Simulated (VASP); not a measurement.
# InSb (F-43m) in VASP: relaxation of cell and atoms with PBEsol

Aim: the relaxation of cell and atoms of InSb with PBEsol.

Program: VASP 6.6.1. These are calculated values, not measurements. Logs are shortened: lines on timing, memory, paths and dates and some standing lists are left out, and cuts for length are marked.

**1. The cell of the first run**

The structure is cubic, space group F-43m (No. 216). Conventional cell: a = 6.478 Å, b = 6.478 Å, c = 6.478 Å, α = 90.00°, β = 90.00°, γ = 90.00°. In (site symmetry -43m) has 4 Sb at 2.81 Å within 3.7 Å. Sb (site symmetry -43m) has 4 In at 2.81 Å within 3.7 Å.

**2. Relaxation of cell and atoms, PBEsol**

Input file INCAR:

```
SYSTEM = InSb
PREC = Accurate
ENCUT = 500
EDIFF = 1E-7
ISMEAR = -1
SIGMA = 0.1
LREAL = .False.
LASPH = .True.
NELM = 120
ALGO = Normal
ISIF = 3
LWAVE = .False.
LCHARG = .False.
GGA = PS
IBRION = 2
NSW = 100
EDIFFG = -0.002
GGA_COMPAT = .False.
NELMIN = 4
```

Input file KPOINTS:

```
regular mesh
0
Gamma
  10 10 10
  0 0 0
```

Input file POSCAR:

```
InSb
1.0
    3.2391000000      3.2391000000      0.0000000000
   -3.2391000000      3.2391000000      0.0000000000
    0.0000000000      3.2391000000      3.2391000000
In Sb
1 1
Direct
    0.0000000000      0.0000000000      0.0000000000
    0.7500000000      0.2500000000      0.5000000000
```

Potentials or basis: VASP PAW PBE potentials, release 64 (In_d, Sb).

The run is started by

```console
$ cat potpaw_PBE.64/In_d/POTCAR potpaw_PBE.64/Sb/POTCAR > POTCAR
$ mpirun -np 1 vasp_std > vasp.out
```

OUTCAR:

```text
SYSTEM = InSb
   PREC = Accurate
   ENCUT = 500
   EDIFF = 1E-7
   ISMEAR = -1
   LREAL = .False.
   LASPH = .True.
   NELM = 120
   ISIF = 3
   GGA = PS
   IBRION = 2
   NSW = 100
   EDIFFG = -0.002
   NELMIN = 4

 ion  position               nearest neighbor table
   1  0.000  0.000  0.000-   2 2.81   2 2.81   2 2.81   2 2.81
   2  0.750  0.250  0.500-   1 2.81   1 2.81   1 2.81   1 2.81

  LATTYP: Found a face centered cubic cell.
 ALAT       =     6.4782000000

  Lattice vectors:

 A1 = (   0.0000000000,   3.2391000000,   3.2391000000)
 A2 = (   3.2391000000,   0.0000000000,   3.2391000000)
 A3 = (   3.2391000000,   3.2391000000,   0.0000000000)

Analysis of symmetry for initial positions (statically):
=====================================================================
 Subroutine PRICEL returns:
 Original cell was already a primitive cell.

 Routine SETGRP: Setting up the symmetry group for a
 face centered cubic supercell.

 Subroutine GETGRP returns: Found 24 space group operations
 (whereof 24 operations were pure point group operations)
 out of a pool of 48 trial point group operations.

The static configuration has the point symmetry T_d .

Analysis of symmetry for dynamics (positions and initial velocities):
=====================================================================
 Subroutine PRICEL returns:
 Original cell was already a primitive cell.

 Routine SETGRP: Setting up the symmetry group for a
 face centered cubic supercell.

 Subroutine GETGRP returns: Found 24 space group operations
 (whereof 24 operations were pure point group operations)
 out of a pool of 48 trial point group operations.

The dynamic configuration has the point symmetry T_d .

 Subroutine INISYM returns: Found 24 space group operations
 (whereof 24 operations are pure point group operations),
 and found     1 'primitive' translations

----------------------------------------------------------------------------------------

                                     Primitive cell

  volume of cell :      67.9678

  direct lattice vectors                    reciprocal lattice vectors
     3.239100000  3.239100000  0.000000000     0.154363867  0.154363867 -0.154363867
    -3.239100000  3.239100000  0.000000000    -0.154363867  0.154363867 -0.154363867
     0.000000000  3.239100000  3.239100000     0.000000000  0.000000000  0.308727733

  length of vectors
     4.580779150  4.580779150  4.580779150     0.267366060  0.267366060  0.308727733

  position of ions in fractional coordinates (direct lattice)
     0.000000000  0.000000000  0.000000000
     0.750000000  0.250000000  0.500000000

  ion indices of the primitive-cell ions
   primitive index   ion index
                 1           1
                 2           2

----------------------------------------------------------------------------------------

 KPOINTS: regular mesh

Automatic generation of k-mesh.
 Grid dimensions read from file:
 generate k-points for:   10   10   10

 Generating k-lattice:

  Cartesian coordinates                     Fractional coordinates (reciprocal lattice)
     0.015436387  0.015436387 -0.015436387     0.100000000  0.000000000  0.000000000
    -0.015436387  0.015436387 -0.015436387     0.000000000  0.100000000  0.000000000
     0.000000000  0.000000000  0.030872773     0.000000000  0.000000000  0.100000000

  Length of vectors
     0.026736606  0.026736606  0.030872773

  Shift w.r.t. Gamma in fractional coordinates (k-lattice)
     0.000000000  0.000000000  0.000000000

 Subroutine IBZKPT returns following result:
 ===========================================

 Found     47 irreducible k-points:

 Following reciprocal coordinates:
            Coordinates               Weight
  0.000000  0.000000  0.000000      1.000000
  0.100000  0.000000  0.000000      8.000000
  0.200000  0.000000  0.000000      8.000000
  0.300000  0.000000  0.000000      8.000000
  0.400000  0.000000  0.000000      8.000000
  0.500000  0.000000  0.000000      4.000000
[... 16 lines left out ...]
  0.300000  0.300000  0.000000     12.000000
  0.400000  0.300000  0.000000     24.000000
 [... further k-points ...]
   k-points           NKPTS =     47   k-points in BZ     NKDIM =     47   number of bands    NBANDS=     13
   number of dos      NEDOS =    301   number of ions     NIONS =      2
   total plane-waves  NPLWV =  46656
   dimension x,y,z NGX =    36 NGY =   36 NGZ =   36
   dimension x,y,z NGXF=    72 NGYF=   72 NGZF=   72
   ions per type =               1   1
   NGX,Y,Z   is equivalent  to a cutoff of  13.07, 13.07, 13.07 a.u.
   NGXF,Y,Z  is equivalent  to a cutoff of  26.13, 26.13, 26.13 a.u.
 SYSTEM =  InSb
   PREC   = accura    normal or accurate (medium, high low for compatibility)
   ISTART =      0    job   : 0-new  1-cont  2-samecut
   ICHARG =      2    charge: 1-file 2-atom 10-const
   ISPIN  =      1    spin polarized calculation?
   LNONCOLLINEAR =      F non collinear calculations
   LSORBIT =      F    spin-orbit coupling
   LASPH  =      T    aspherical Exc in radial PAW
   ENCUT  =  500.0 eV  36.75 Ry    6.06 a.u.   8.35  8.35  8.35*2*pi/ulx,y,z
   NELM   =    120;   NELMIN=  4; NELMDL= -5     # of ELM steps
   EDIFF  = 0.1E-06   stopping-criterion for ELM
   LREAL  =      F    real-space projection
   EDIFFG = -.2E-02   stopping-criterion for IOM
   NSW    =    100    number of steps for IOM
   IBRION =      2    ionic relax: 0-MD 1-quasi-New 2-CG
   NFREE  =      1    steps in history (QN), initial steepest desc. (CG)
   ISIF   =      3    stress and relaxation
   ISYM   =      2    0-nonsym 1-usesym 2-fastsym
   POTIM  = 0.5000    time-step for ionic-motion
   TEBEG  =    0.0;   TEEND  =   0.0 temperature during run
   PSTRESS=    0.0 pullay stress
   NELECT =      18.0000    total number of electrons
   NUPDOWN=      -1.0000    fix difference up-down
   EMIN   =  10.00;   EMAX   =-10.00  energy-range for DOS
   EFERMI =   0.00;   METHOD = LEGACY
   ISMEAR =    -1;   SIGMA  =   0.10  broadening in eV -4-tet -1-fermi 0-gaus
   EFERMI_NEDOS =   21; number of points for ismear=-14 and -15
   IALGO  =     38    algorithm
   IMIX   =      4    mixing-type and parameters
     AMIX     =   0.40;   BMIX     =  1.00
     AMIX_MAG =   1.60;   BMIX_MAG =  1.00
  volume/ion in A,a.u.               =      33.98       229.33
  Fermi-wavevector in a.u.,A,eV,Ry     =   1.051311  1.986690 15.037912  1.105255
  Thomas-Fermi vector in A             =   2.186349
   LORBIT       =      0    0 simple, 1 ext, 2 COOP (PROOUT), +10 PAW based schemes
   GGA     = PS    functional components
   LHFCALC =     F    Hartree Fock is set to
   AEXX    =    0.0000 exact exchange contribution
   IVDW    =     0    specifies the selected vdW correction
   LEPSILON=     F    determine dielectric tensor
   LRPA    =     F    only Hartree local field effects (RPA)
 conjugate gradient relaxation of ions
 non-spin polarized calculation
  energy-cutoff  :      500.00
  volume of cell :       67.97
 maximum number of plane-waves:      1759
 NGX is ok and might be reduce to    36

--------------------------------------- Ionic step        1  -------------------------------------------

 number of electron      17.9999993 magnetization

 Free energy of the ion-electron system (eV)
  ---------------------------------------------------
  ext. energy  EPLUGINS =         0.00000000
  ---------------------------------------------------
  free energy    TOTEN  =        -7.69661035 eV

  energy without entropy =       -7.69484550  energy(sigma->0) =       -7.69572792

------------------------ aborting loop because EDIFF is reached ----------------------------------------

  FORCE on cell =-STRESS in cart. coord.  units (eV):
  Direction    XX          YY          ZZ          XY          YZ          ZX
  --------------------------------------------------------------------------------------
  -------------------------------------------------------------------------------------
  Total        0.3710312      0.3710312      0.3710312     -0.0000000      0.0000000      0.0000000
  in kB        8.7461710      8.7461710      8.7461710     -0.0000000      0.0000000      0.0000000
  external PRESSURE =       8.7461710 kB  Pullay stress =       0.0000000 kB

 VOLUME and BASIS-vectors are now :
 -----------------------------------------------------------------------------
  energy-cutoff  :      500.00
  volume of cell :       67.97
      direct lattice vectors                 reciprocal lattice vectors
     3.239100000  3.239100000  0.000000000     0.154363867  0.154363867 -0.154363867
    -3.239100000  3.239100000  0.000000000    -0.154363867  0.154363867 -0.154363867
     0.000000000  3.239100000  3.239100000     0.000000000  0.000000000  0.308727733

 POSITION                                       TOTAL-FORCE (eV/Angst)
 -----------------------------------------------------------------------------------
      0.00000      0.00000      0.00000         0.000000      0.000000      0.000000
      1.61955      4.85865      1.61955        -0.000000     -0.000000     -0.000000
 -----------------------------------------------------------------------------------
    total drift:                                0.000000      0.000000      0.000000

  FREE ENERGIE OF THE ION-ELECTRON SYSTEM (eV)
  ---------------------------------------------------
  free  energy   TOTEN  =        -7.6966103518 eV

  energy  without entropy=       -7.6948454980  energy(sigma->0) =       -7.69572792

--------------------------------------- Ionic step        2  -------------------------------------------

 number of electron      17.9999996 magnetization

 E-fermi :   4.8616     XC(G=0):  -8.7572

 val. band max:        4.6873677767   @ k =   0.0000   0.0000   0.0000
 cond. band min:       5.1144823575   @ k =   0.5000   0.0000   0.0000
 fundamental gap:      0.4271145809
 Fermi energy:         4.8616315896

 k-point     1 :       0.0000    0.0000    0.0000
  band No.  band energies     occupation
      1      -9.7976      2.00000
      2      -9.7976      2.00000
      3      -9.7976      2.00000
      4      -9.7181      2.00000
      5      -9.7181      2.00000
      6      -5.8967      2.00000
      7       4.2780      1.99418
      8       4.6874      1.70204
      9       4.6874      1.70204
     10       4.6874      1.70204
     11       7.6219      0.00000
     12       7.6219      0.00000
     13       7.6219      0.00000

 k-point     2 :       0.1000    0.0000    0.0000
  band No.  band energies     occupation
      1      -9.8018      2.00000
      2      -9.7956      2.00000
      3      -9.7956      2.00000
      4      -9.7183      2.00000
      5      -9.7183      2.00000
      6      -5.8087      2.00000
      7       3.1253      2.00000
      8       4.5524      1.91311
      9       4.5524      1.91311
     10       5.4040      0.00878
     11       7.8015      0.00000
[... 376 lines left out ...]
 POSITION                                       TOTAL-FORCE (eV/Angst)
 -----------------------------------------------------------------------------------
     -3.26809      3.26809     -0.00000        -0.000000     -0.000000      0.000000
      1.63404      4.90213      1.63404         0.000000      0.000000      0.000000
 -----------------------------------------------------------------------------------
    total drift:                               -0.000000      0.000000      0.000000

  FREE ENERGIE OF THE ION-ELECTRON SYSTEM (eV)
  ---------------------------------------------------
  free  energy   TOTEN  =        -7.6997225858 eV

  energy  without entropy=       -7.6976281484  energy(sigma->0) =       -7.69867537

--------------------------------------- Ionic step        3  -------------------------------------------

 number of electron      17.9999994 magnetization

 Free energy of the ion-electron system (eV)
  ---------------------------------------------------
  ext. energy  EPLUGINS =         0.00000000
  ---------------------------------------------------
  free energy    TOTEN  =        -7.70019514 eV

  energy without entropy =       -7.69819755  energy(sigma->0) =       -7.69919635

 E-fermi :   4.9386     XC(G=0):  -8.7877

 val. band max:        4.7616877531   @ k =   0.0000   0.0000   0.0000
 cond. band min:       5.2007732491   @ k =   0.5000   0.0000   0.0000
 fundamental gap:      0.4390854960
 Fermi energy:         4.9385807691

 k-point     1 :       0.0000    0.0000    0.0000
  band No.  band energies     occupation
      1      -9.7380      2.00000
      2      -9.7380      2.00000
      3      -9.7380      2.00000
      4      -9.6567      2.00000
      5      -9.6567      2.00000
      6      -5.8670      2.00000
      7       4.3928      1.99151
      8       4.7617      1.70865
      9       4.7617      1.70865
     10       4.7617      1.70865
     11       7.6954      0.00000
     12       7.6954      0.00000
     13       7.6954      0.00000

 k-point     2 :       0.1000    0.0000    0.0000
  band No.  band energies     occupation
      1      -9.7424      2.00000
      2      -9.7360      2.00000
      3      -9.7360      2.00000
      4      -9.6568      2.00000
      5      -9.6568      2.00000
      6      -5.7780      2.00000
      7       3.2104      2.00000
      8       4.6249      1.91676
      9       4.6249      1.91676
     10       5.5000      0.00727
     11       7.8802      0.00000
[... 376 lines left out ...]
 POSITION                                       TOTAL-FORCE (eV/Angst)
 -----------------------------------------------------------------------------------
      0.00000      0.00000      0.00000         0.000000      0.000000     -0.000000
      1.63012      4.89036      1.63012        -0.000000     -0.000000      0.000000
 -----------------------------------------------------------------------------------
    total drift:                               -0.000000      0.000000      0.000000

  FREE ENERGIE OF THE ION-ELECTRON SYSTEM (eV)
  ---------------------------------------------------
  free  energy   TOTEN  =        -7.7001951438 eV

  energy  without entropy=       -7.6981975485  energy(sigma->0) =       -7.69919635

 reached required accuracy - stopping structural energy minimisation
```

It took 1.7 min on 1 thread of Intel Xeon 8481C, shared host; peak memory 0.24 GiB.

Results:

| Quantity | Value |
| --- | --- |
| Free energy | -7.7002 eV |
| Relaxed volume | 34.65 Å³/atom |
| Relaxed cell | a = 4.611 Å, b = 4.611 Å, c = 4.611 Å, α = 60.00°, β = 60.00°, γ = 90.00° |
| Space group after relaxing (to 0.1 Å) | F-43m (No. 216) |
| Energy gained by relaxing | 1.8 meV/atom |
| Ionic steps | 3 |
| Pressure after relaxing | 0.0 GPa |
| Band gap on the k mesh | zero (filled and empty bands touch) |

Step by step:
| step | energy change (eV) | largest force (eV/Å) | pressure (GPa) | volume (Å³) |
| --- | --- | --- | --- | --- |
| 1 | 0.0000 | 0.0000 | 0.87 | 67.97 |
| 2 | -0.0031 | 0.0000 | -0.30 | 69.81 |
| 3 | -0.0036 | 0.0000 | 0.00 | 69.31 |

Final structure:
```xyz
2
Lattice="3.2602 3.2602 0.0000 -3.2602 3.2602 0.0000 0.0000 3.2602 3.2602" Properties=species:S:1:pos:R:3 pbc="T T T"
In    0.0000    0.0000    0.0000
Sb    1.6301    4.8904    1.6301
```

Caveat: semilocal functionals underestimate gaps, and a narrow one can read as zero; the PAW data sets were made with another functional, which shifts forces and pressure a little; spin-orbit coupling is left out, which moves the levels of the heavy elements.

The gap in the log of VASP goes by the Fermi energy; the results here count the filled bands.